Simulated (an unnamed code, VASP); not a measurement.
**Mn3Si in VASP and in the unnamed code**

```
CELL_PARAMETERS angstrom
0.00000 2.87995 2.87995
2.87995 0.00000 2.87995
2.87995 2.87995 0.00000
ATOMIC_POSITIONS crystal
Mn 0.75000 0.75000 0.75000
Mn 0.25000 0.25000 0.25000
Mn 0.50000 0.50000 0.50000
Si 0.00000 0.00000 0.00000
```

Change from the starting cell: volume scaled by 1.02.

Alike in both runs: task single point; functional PBEsol; k mesh 8 × 8 × 8; occupations fermi-dirac, width 0.05 eV; collinear spin.

```csv
,VASP,unnamed code
version,VASP 6.6.1,unnamed code
potentials or method,"VASP PAW PBE potentials, release 64 (Mn_pv, Si), cutoff 520 eV","all-electron LAPW, scalar-relativistic"
```

The unnamed code gave:

- gap on the k mesh at the Fermi level (eV): none
- pressure (GPa): -18.9
- net moment per atom (μB): 0.25
- size of the moment on the site where the two differ most (μB): 0.89

Problem. What did VASP give for the same quantities?

Solution. gap on the k mesh at the Fermi level (eV): none; pressure (GPa): -18.6; net moment per atom (μB): 0.25; size of the moment on the site where the two differ most (μB): 0.90.

VASP's potentials were made for PBE, not for PBEsol. Site moments also hang on the region over which each program counts them. A gap of «none» marks a metal or a gap that the smearing closes. The unnamed code ran all-electron here, and VASP with PAW potentials.

Run times:

- unnamed code: 14 s of wall time on 4 threads of an Intel Xeon 6975P-C (Granite Rapids), started by `dft run input.yaml --threads 4 --pin off --max-ram 12288MiB --backend cpu --events-out ev --progress --plain --runs-dir out`.

Each time is that of a single run on a shared host, so it is rough. A time includes anything else that the run computed. The unnamed code was a development build. These times show the scale of the cost.
